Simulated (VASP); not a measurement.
Write the native input for VASP 6.6.1 that does the following.

| Item | Value |
| --- | --- |
| Task | dielectric tensor |
| Functional | PBE |
| Potentials or basis | VASP PAW PBE potentials, release 64 (Zr_sv, S) |
| Cutoff | 400 eV |
| k mesh | 6 × 6 × 4 |
| Occupations | gaussian, width 0.01 eV |
| Spin | no spin polarisation |
| Dipole correction | no |
| Further INCAR settings | ALGO = Normal; EDIFF = 1e-08 |

The structure of ZrS2 lies in POSCAR:

```
ZrS2
1.0
    3.6913830000      0.0000000000      0.0000000000
   -1.8456915000      3.1968314531      0.0000000000
    0.0000000000      0.0000000000      6.0410770000
Zr S
1 2
Direct
    0.0000000000      0.0000000000      0.0000000000
    0.6666666667      0.3333333333      0.7620900000
    0.3333333333      0.6666666667      0.2379100000
```

The input as run:

INCAR

```
SYSTEM = ZrS2
PREC     = Accurate       ! precision mode
ENCUT    = 400            ! plane-wave cutoff, eV
EDIFF    = 1E-8           ! SCF threshold, eV
ISMEAR   = 0              ! smearing method
SIGMA    = 0.01           ! smearing width, eV
LREAL    = .FALSE.        ! projectors in reciprocal space
LASPH    = .TRUE.         ! aspherical terms in the spheres
NELM     = 120            ! most SCF steps
ALGO     = Normal         ! electronic algorithm
ISIF     = 2              ! what is computed and relaxed
LWAVE    = .FALSE.        ! write WAVECAR
LCHARG   = .FALSE.        ! write CHGCAR
GGA      = PE             ! functional
LEPSILON = .TRUE.         ! dielectric tensor by DFPT
GGA_COMPAT= .FALSE.
```

KPOINTS

```
Automatic mesh
0
G
  6 6 4
  0 0 0
```

Potentials or basis: VASP PAW PBE potentials, release 64 (Zr_sv, S).

Command:

```bash
$ cat potpaw_PBE.64/Zr_sv/POTCAR potpaw_PBE.64/S/POTCAR > POTCAR
$ mpirun -np 1 vasp_std > vasp.out
```

It gave:

The band gap on the k mesh is 1.07 eV (least direct gap 1.64 eV), the electronic dielectric tensor (diagonal) is 12.42, 12.42, 4.84 and the born charges (mean of the diagonal) is Zr +5.69; S -2.85 e.

Run time: 5 min on 1 thread of AMD EPYC 7R13 Processor (Zen 3), with other jobs on the host, peak memory 0.21 GiB.
